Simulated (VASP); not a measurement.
Input of a VASP 6.6.1 run:

File INCAR:

```
ALGO = Normal
EDIFF = 1E-7
EDIFFG = -0.005
ENCUT = 600
GGA = PE
GGA_COMPAT = False
IBRION = 2
ISIF = 3
ISMEAR = 0
IVDW = 12
LASPH = True
LCHARG = False
LREAL = False
LWAVE = False
NELM = 120
NELMIN = 4
NSW = 100
PREC = Accurate
SIGMA = 0.1
```

File KPOINTS:

```
k-points
0
Gamma
  20 20 20
```

The input POSCAR:

```
Cu
1.0
    0.0000000000      1.7887153358      1.7887153358
    1.7887153358      0.0000000000      1.7887153358
    1.7887153358      1.7887153358      0.0000000000
Cu
1
Direct
    0.0000000000      0.0000000000      0.0000000000
```

Potentials or basis: VASP PAW PBE potentials, release 64 (Cu).

Launch:

```console
$ cat potpaw_PBE.64/Cu/POTCAR > POTCAR
$ mpirun -np 1 vasp_std > vasp.out
```

(1) What does it give for the band gap on the k mesh?

(2) Estimate the relaxed cell.

Results:

(1) zero (an odd number of electrons rules out a gap without spin polarisation).

(2) a = 2.523 Å, b = 2.523 Å, c = 2.523 Å, α = 60.00°, β = 60.00°, γ = 60.00°.

Run time: the PBE+D3(BJ) cell relaxation behind this took 46 s of wall time on one MPI rank of Intel Xeon 8481C. The host was shared with other jobs, which can slow a run.
